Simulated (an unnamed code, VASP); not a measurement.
**Na6TeP2: VASP beside the unnamed code**

```
Na Te P
1.0
     4.45402    0.00000    0.00000
     0.00000    4.45402    0.00000
     0.00000    0.00000    9.37825
Na Te P
6 1 2
Direct
  0.00000 0.50000 0.34139
  0.50000 0.00000 0.34139
  0.00000 0.50000 0.65861
  0.50000 0.00000 0.65861
  0.50000 0.50000 0.50000
  0.00000 0.00000 0.50000
  0.00000 0.00000 0.00000
  0.50000 0.50000 0.20245
  0.50000 0.50000 0.79755
```

Change from the starting cell: species swapped into the BaCu6As2 type (P4/mmm, No. 123).

Alike in both runs: task relaxation of cell and atoms; functional PBE; k mesh 4 × 4 × 2; occupations gaussian, width 0.1 eV; no spin polarisation.

```csv
,VASP,unnamed code
version,VASP 6.6.1,unnamed code
potentials or method,"VASP PAW PBE potentials, release 64 (Na_pv, Te, P), cutoff 600 eV","scalar-relativistic, plane waves, PAW"
valence electrons in the cell,58,80
```

```tsv
	VASP	unnamed code	unnamed code less VASP
gap on the k mesh at the Fermi level, each at its own relaxed structure (eV)	none	none	-
relaxed volume (Å³/atom)	29.17	29.31	+0.136
relaxed cell length with the largest relative difference (Å)	5.893	5.912	+0.0192
```

A gap of «none» marks a metal or a gap that the smearing closes. VASP's potentials hold 58 valence electrons a cell and the unnamed code's 80, so a difference there can come from the potentials and not from the codes.

Neither program's run includes spin-orbit coupling. Noted on VASP's run: the volume moved by over 15 %.

Run times:

|  | VASP | unnamed code |
| --- | --- | --- |
| wall time | not given | 92 s |
| run on | 1 core | 1 thread |
| processor | Intel Xeon 6975P-C (Granite Rapids) | Intel Xeon Platinum 8581C (Emerald Rapids) |
| launch command | `mpirun -np 1 vasp_std > vasp.out` | `dft run input.yaml --threads 1 --pin off --max-ram 2560MiB --backend cpu --events-out ev --progress --plain --runs-dir out` |

Each time is that of a single run on a host shared with other jobs, which can slow it. The unnamed code's time covers its whole relaxation, of 18 steps. The unnamed code was a development build.
